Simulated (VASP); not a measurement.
# TiPb7S8 (Fm-3m) in VASP: single point with PBEsol+U

Aim: the single point of TiPb7S8 with PBEsol+U.

All numbers are computed with VASP 6.6.1; they aren't measurements. Logs are shortened: lines on timing, memory, paths and dates and some standing lists are left out, and cuts for length are marked.

## Step 1: The cell of the first run

The structure is cubic, space group Fm-3m (No. 225). Conventional cell: a = 11.847 Å, b = 11.847 Å, c = 11.847 Å, α = 90.00°, β = 90.00°, γ = 90.00°. Within 3.7 Å of Ti (site symmetry m-3m) lie 6 S at 2.79 Å. Within 3.9 Å of Pb (site symmetry mmm) lie 6 S at 2.96 to 2.97 Å. Pb (site symmetry m-3m) has 6 S at 3.13 Å and 12 Pb at 4.19 Å within 4.2 Å. Within 3.9 Å of S (site symmetry -43m) lie 6 Pb at 2.96 Å. Within 3.7 Å of S (site symmetry 4mm) lie 1 Ti at 2.79 Å and 5 Pb at 2.97 to 3.13 Å.

## Step 2: Single point, PBEsol+U, collinear spin

Input file INCAR:

```
PREC = Accurate ; ENCUT = 520
EDIFF = 1E-7 ; ISMEAR = 0
SIGMA = 0.05 ; LREAL = Auto
LASPH = T ; NELM = 150
ALGO = Normal ; ISIF = 2
LWAVE = F ; LCHARG = F
ISPIN = 2 ; MAGMOM = 2 0 0 0 0 0 0 0 0 0 0 0 0 0 0 0
LORBIT = 11 ; LMAXMIX = 4
LDAU = T ; LDAUTYPE = 2
LDAUL = 2 -1 -1 ; LDAUU = 3 0 0
LDAUJ = 0 0 0 ; LDAUPRINT = 1
GGA = PS ; NBANDS = 97
```

Input file KPOINTS:

```
regular mesh
0
Gamma
  3 3 3
```

Input file POSCAR:

```
TiPb7S8
1.0
    0.0000000000      5.9237000000      5.9237000000
    5.9237000000      0.0000000000      5.9237000000
    5.9237000000      5.9237000000      0.0000000000
Ti Pb S
1 7 8
Direct
    1.0000000000      1.0000000000      0.0000000000
    1.0000000000      1.0000000000      0.5000000000
    0.0000000000      0.5000000000      0.0000000000
    0.0000000000      0.5000000000      0.5000000000
    0.5000000000      0.0000000000      0.0000000000
    0.5000000000      0.0000000000      0.5000000000
    0.5000000000      0.5000000000      0.0000000000
    0.5000000000      0.5000000000      0.5000000000
    0.2500000000      0.2500000000      0.2500000000
    0.2359081768      0.2359081768      0.7640918232
    0.2359081768      0.7640918232      0.2359081768
    0.2359081768      0.7640918232      0.7640918232
    0.7640918232      0.2359081768      0.2359081768
    0.7640918232      0.2359081768      0.7640918232
    0.7640918232      0.7640918232      0.2359081768
    0.7500000000      0.7500000000      0.7500000000
```

Potentials or basis: VASP PAW PBE potentials, release 64 (Ti_sv, Pb_d, S).

The run is started by

```
$ cat potpaw_PBE.64/Ti_sv/POTCAR potpaw_PBE.64/Pb_d/POTCAR potpaw_PBE.64/S/POTCAR > POTCAR
$ mpirun -np 1 vasp_std > vasp.out
```

OUTCAR:

```text
PREC = Accurate
   ENCUT = 520
   EDIFF = 1E-7
   ISMEAR = 0
   LREAL = Auto
   LASPH = T
   NELM = 150
   ISIF = 2
   ISPIN = 2
   LORBIT = 11
   GGA = PS

 ion  position               nearest neighbor table
   1  0.000  0.000  0.000-  10 2.79  11 2.79  12 2.79  13 2.79  14 2.79  15 2.79
   2  0.000  0.000  0.500-   9 2.96  16 2.96  12 2.97  13 2.97  14 2.97  11 2.97
   3  0.000  0.500  0.000-   9 2.96  16 2.96  12 2.97  13 2.97  15 2.97  10 2.97
   4  0.000  0.500  0.500-   9 2.96  16 2.96  11 2.97  14 2.97  15 2.97  10 2.97
   5  0.500  0.000  0.000-   9 2.96  16 2.96  11 2.97  14 2.97  15 2.97  10 2.97
   6  0.500  0.000  0.500-   9 2.96  16 2.96  12 2.97  13 2.97  15 2.97  10 2.97
[... 8 lines left out ...]
  15  0.764  0.764  0.236-   1 2.79   3 2.97   4 2.97   5 2.97   6 2.97   8 3.13
  16  0.750  0.750  0.750-   2 2.96   3 2.96   4 2.96   5 2.96   6 2.96   7 2.96

  LATTYP: Found a face centered cubic cell.
 ALAT       =    11.8474000000

  Lattice vectors:

 A1 = (   0.0000000000,   5.9237000000,   5.9237000000)
 A2 = (   5.9237000000,   0.0000000000,   5.9237000000)
 A3 = (   5.9237000000,   5.9237000000,   0.0000000000)

Analysis of symmetry for initial positions (statically):
=====================================================================
 Subroutine PRICEL returns:
 Original cell was already a primitive cell.

 Routine SETGRP: Setting up the symmetry group for a
 face centered cubic supercell.

 Subroutine GETGRP returns: Found 48 space group operations
 (whereof 48 operations were pure point group operations)
 out of a pool of 48 trial point group operations.

The static configuration has the point symmetry O_h .

Analysis of symmetry for dynamics (positions and initial velocities):
=====================================================================
 Subroutine PRICEL returns:
 Original cell was already a primitive cell.

 Routine SETGRP: Setting up the symmetry group for a
 face centered cubic supercell.

 Subroutine GETGRP returns: Found 48 space group operations
 (whereof 48 operations were pure point group operations)
 out of a pool of 48 trial point group operations.

The dynamic configuration has the point symmetry O_h .

Analysis of structural, dynamic, and magnetic symmetry:
=====================================================================
 Subroutine PRICEL returns:
 Original cell was already a primitive cell.

 Routine SETGRP: Setting up the symmetry group for a
 face centered cubic supercell.

 Subroutine GETGRP returns: Found 48 space group operations
 (whereof 48 operations were pure point group operations)
 out of a pool of 48 trial point group operations.

The overall configuration has the point symmetry O_h .

 Subroutine INISYM returns: Found 48 space group operations
 (whereof 48 operations are pure point group operations),
 and found     1 'primitive' translations

----------------------------------------------------------------------------------------

                                     Primitive cell

  volume of cell :     415.7279

  direct lattice vectors                    reciprocal lattice vectors
     0.000000000  5.923700000  5.923700000    -0.084406705  0.084406705  0.084406705
     5.923700000  0.000000000  5.923700000     0.084406705 -0.084406705  0.084406705
     5.923700000  5.923700000  0.000000000     0.084406705  0.084406705 -0.084406705

  length of vectors
     8.377376879  8.377376879  8.377376879     0.146196702  0.146196702  0.146196702

  position of ions in fractional coordinates (direct lattice)
     0.000000000  0.000000000  0.000000000
     0.000000000  0.000000000  0.500000000
     0.000000000  0.500000000  0.000000000
     0.000000000  0.500000000  0.500000000
[... 111 lines left out ...]
   GGA     = PS    functional components
   LHFCALC =     F    Hartree Fock is set to
   AEXX    =    0.0000 exact exchange contribution
   IVDW    =     0    specifies the selected vdW correction
   LEPSILON=     F    determine dielectric tensor
   LRPA    =     F    only Hartree local field effects (RPA)
 spin polarized calculation
 Gauss-broadening in eV      SIGMA  =   0.05
  energy-cutoff  :      520.00
  volume of cell :      415.73
 maximum number of plane-waves:     11206
 NGX is ok and might be reduce to    64

 number of electron     157.9999986 magnetization       0.2822347

atom =   1  type =  1  l = 2

 onsite density matrix

spin component  1

  0.0153  0.0000 -0.0000 -0.0000 -0.0000
  0.0000  0.0153  0.0000 -0.0000  0.0000
 -0.0000  0.0000  0.0646  0.0000 -0.0000
 -0.0000 -0.0000  0.0000  0.0153 -0.0000
 -0.0000  0.0000 -0.0000 -0.0000  0.0646

spin component  2

  0.4961  0.0000 -0.0000 -0.0000  0.0000
  0.0000  0.4961 -0.0000 -0.0000  0.0000
 -0.0000 -0.0000  0.0892  0.0000  0.0000
 -0.0000 -0.0000  0.0000  0.4961 -0.0000
  0.0000  0.0000  0.0000 -0.0000  0.0892

 occupancies and eigenvectors

  o =  0.0153  v =  0.0000  0.4570  0.0000 -0.8895 -0.0000  0.0000  0.0000  0.0000  0.0000  0.0000      0.0000  0.0000  0.0000  0.0000  0.0000  0.0000  0.0000  0.0000  0.0000  0.0000
  o =  0.0153  v =  0.0000 -0.8895  0.0000 -0.4570  0.0000  0.0000  0.0000  0.0000  0.0000  0.0000      0.0000  0.0000  0.0000  0.0000  0.0000  0.0000  0.0000  0.0000  0.0000  0.0000
  o =  0.0153  v =  1.0000  0.0000  0.0000  0.0000  0.0000  0.0000  0.0000  0.0000  0.0000  0.0000      0.0000  0.0000  0.0000  0.0000  0.0000  0.0000  0.0000  0.0000  0.0000  0.0000
  o =  0.0646  v =  0.0000  0.0000  0.0066  0.0000  1.0000  0.0000  0.0000  0.0000  0.0000  0.0000      0.0000  0.0000  0.0000  0.0000  0.0000  0.0000  0.0000  0.0000  0.0000  0.0000
  o =  0.0646  v =  0.0000  0.0000 -1.0000 -0.0000  0.0066  0.0000  0.0000  0.0000  0.0000  0.0000      0.0000  0.0000  0.0000  0.0000  0.0000  0.0000  0.0000  0.0000  0.0000  0.0000
  o =  0.0892  v =  0.0000  0.0000  0.0000  0.0000  0.0000  0.0000  0.0000 -0.0055 -0.0000  1.0000      0.0000  0.0000  0.0000  0.0000  0.0000  0.0000  0.0000  0.0000  0.0000  0.0000
  o =  0.0892  v =  0.0000  0.0000  0.0000  0.0000  0.0000  0.0000  0.0000 -1.0000 -0.0000 -0.0055      0.0000  0.0000  0.0000  0.0000  0.0000  0.0000  0.0000  0.0000  0.0000  0.0000
  o =  0.4961  v =  0.0000  0.0000  0.0000  0.0000  0.0000  0.0000 -0.8686  0.0000  0.4955  0.0000      0.0000  0.0000  0.0000  0.0000  0.0000  0.0000  0.0000  0.0000  0.0000  0.0000
  o =  0.4961  v =  0.0000  0.0000  0.0000  0.0000  0.0000  0.0000 -0.4955  0.0000 -0.8686  0.0000      0.0000  0.0000  0.0000  0.0000  0.0000  0.0000  0.0000  0.0000  0.0000  0.0000
  o =  0.4961  v =  0.0000  0.0000  0.0000  0.0000  0.0000  1.0000  0.0000  0.0000  0.0000  0.0000      0.0000  0.0000  0.0000  0.0000  0.0000  0.0000  0.0000  0.0000  0.0000  0.0000

 number of electron     157.9999987 magnetization      -1.7442204

 Free energy of the ion-electron system (eV)
  ---------------------------------------------------
  ext. energy  EPLUGINS =         0.00000000
  ---------------------------------------------------
  free energy    TOTEN  =       -78.00570639 eV

  energy without entropy =      -77.97395537  energy(sigma->0) =      -77.98983088

 E-fermi :   6.0190     XC(G=0):  -9.8234

 val. band max:        6.0183872425   @ k =  -0.3333   0.3333   0.0000
 cond. band min:       6.0226710458   @ k =  -0.3333   0.3333   0.0000
 fundamental gap:      0.0042838033
 Fermi energy:         6.0189541602

 spin component 1

 k-point     1 :       0.0000    0.0000    0.0000
  band No.  band energies     occupation
      1     -50.5480      1.00000
      2     -26.9018      1.00000
      3     -26.9018      1.00000
      4     -26.9018      1.00000
      5     -11.9285      1.00000
      6     -11.9285      1.00000
[... 365 lines left out ...]
     90       8.5781      0.00000
     91       8.5989      0.00000
 Fermi energy:         6.0189541602

 spin component 2

 k-point     1 :       0.0000    0.0000    0.0000
  band No.  band energies     occupation
      1     -52.0270      1.00000
      2     -28.3825      1.00000
      3     -28.3825      1.00000
      4     -28.3825      1.00000
      5     -11.9276      1.00000
      6     -11.9276      1.00000
[... 365 lines left out ...]
     90       8.1086      0.00000
     91       8.4142      0.00000
 [bands above 91 left out]

------------------------ aborting loop because EDIFF is reached ----------------------------------------

  FORCE on cell =-STRESS in cart. coord.  units (eV):
  Direction    XX          YY          ZZ          XY          YZ          ZX
  --------------------------------------------------------------------------------------
  -------------------------------------------------------------------------------------
  Total       -8.2803107     -8.2803107     -8.2803107      0.0000000      0.0000000     -0.0000000
  in kB      -31.9115613    -31.9115613    -31.9115613      0.0000000      0.0000000     -0.0000000
  external PRESSURE =     -31.9115613 kB  Pullay stress =       0.0000000 kB

 VOLUME and BASIS-vectors are now :
 -----------------------------------------------------------------------------
  energy-cutoff  :      520.00
  volume of cell :      415.73
      direct lattice vectors                 reciprocal lattice vectors
     0.000000000  5.923700000  5.923700000    -0.084406705  0.084406705  0.084406705
     5.923700000  0.000000000  5.923700000     0.084406705 -0.084406705  0.084406705
     5.923700000  5.923700000  0.000000000     0.084406705  0.084406705 -0.084406705

 POSITION                                       TOTAL-FORCE (eV/Angst)
 -----------------------------------------------------------------------------------
      0.00000      0.00000      0.00000         0.000000      0.000000      0.000000
      2.96185      2.96185      0.00000         0.000000      0.000000     -0.000000
      2.96185      0.00000      2.96185         0.000000      0.000000      0.000000
      5.92370      2.96185      2.96185         0.000000     -0.000000      0.000000
      0.00000      2.96185      2.96185         0.000000     -0.000000     -0.000000
      2.96185      5.92370      2.96185         0.000000      0.000000     -0.000000
[... 8 lines left out ...]
      5.92370      5.92370      9.05250         0.000000      0.000000      0.131062
      8.88555      8.88555      8.88555         0.000000     -0.000000     -0.000000
 -----------------------------------------------------------------------------------
    total drift:                                0.000000      0.000000      0.000000

  FREE ENERGIE OF THE ION-ELECTRON SYSTEM (eV)
  ---------------------------------------------------
  free  energy   TOTEN  =       -78.0057063943 eV

  energy  without entropy=      -77.9739553655  energy(sigma->0) =      -77.98983088

 total charge

# of ion       s       p       d       tot
------------------------------------------
    1        2.111   6.029   1.828   9.968
    2        1.471   0.516   9.844  11.831
    3        1.471   0.516   9.844  11.831
    4        1.471   0.516   9.844  11.831
    5        1.471   0.516   9.844  11.831
    6        1.471   0.516   9.844  11.831
[... 8 lines left out ...]
   15        1.341   2.309   0.000   3.650
   16        1.350   2.305   0.000   3.655
--------------------------------------------------
tot         23.162  28.029  70.722 121.913

 magnetization (x)

# of ion       s       p       d       tot
------------------------------------------
    1       -0.015  -0.011  -1.483  -1.509
    2        0.003  -0.002  -0.000   0.002
    3        0.003  -0.002  -0.000   0.002
    4        0.003  -0.002  -0.000   0.002
    5        0.003  -0.002  -0.000   0.002
    6        0.003  -0.002  -0.000   0.002
[... 8 lines left out ...]
   15        0.001   0.019   0.000   0.020
   16        0.000   0.003   0.000   0.003
--------------------------------------------------
tot          0.015   0.094  -1.482  -1.373
```

It took 42 min on 1 thread of AMD EPYC (Zen 4), shared host; peak memory 0.88 GiB.

What came out:

```
Free energy                                           : -78.0057 eV
Pressure                                              : -3.2 GPa
Largest force                                         : 0.131 eV/Å
Net moment                                            : -1.74 μB per cell
Site moments                                          : Ti -1.51; Pb +0.00, -0.00 (each value once); S +0.00, +0.02 (each value once) μB
Valence electrons inside the program's atomic spheres : Ti 9.97; Pb 11.83, 11.75 (each value once); S 3.65
```

Forces on the atoms (eV/Å):
```
Ti   0.000  0.000  0.000
Pb   0.000  0.000  0.000
Pb   0.000  0.000  0.000
Pb   0.000  0.000  0.000
Pb   0.000  0.000  0.000
Pb   0.000  0.000  0.000
Pb   0.000  0.000  0.000
Pb   0.000  0.000  0.000
S    0.000  0.000  0.000
S    0.000  0.000 -0.131
S    0.000 -0.131  0.000
S    0.131  0.000  0.000
S   -0.131  0.000  0.000
S    0.000  0.131  0.000
S    0.000  0.000  0.131
S    0.000  0.000  0.000
```

Levels at points of the mesh, in eV from the Fermi level:
Spin up:
| k point | band 74 | band 75 | band 76 | band 77 | band 78 | band 79 | band 80 | band 81 | band 82 | band 83 |
| --- | --- | --- | --- | --- | --- | --- | --- | --- | --- | --- |
| (0.00, 0.00, 0.00) | -2.26 | -2.26 | -0.66 | -0.66 | -0.66 | -0.21 | -0.03 | -0.03 | -0.03 | 1.43 |
Spin down:
| k point | band 76 | band 77 | band 78 | band 79 | band 80 | band 81 | band 82 | band 83 | band 84 | band 85 |
| --- | --- | --- | --- | --- | --- | --- | --- | --- | --- | --- |
| (0.00, 0.00, 0.00) | -0.99 | -0.99 | -0.99 | -0.22 | -0.06 | -0.06 | -0.06 | 0.34 | 0.34 | 0.34 |

Eigenvalues of the final occupation matrices:
```csv
site,spin,trace,eigenvalues
site 1 d,1,0.18,0.02 0.02 0.02 0.06 0.06
site 1 d,2,1.67,0.09 0.09 0.50 0.50 0.50
```

Caveat: the cell stands under tension; the PAW data sets were made with another functional, which shifts forces and pressure a little; spin-orbit coupling is left out, which moves the levels of the heavy elements.
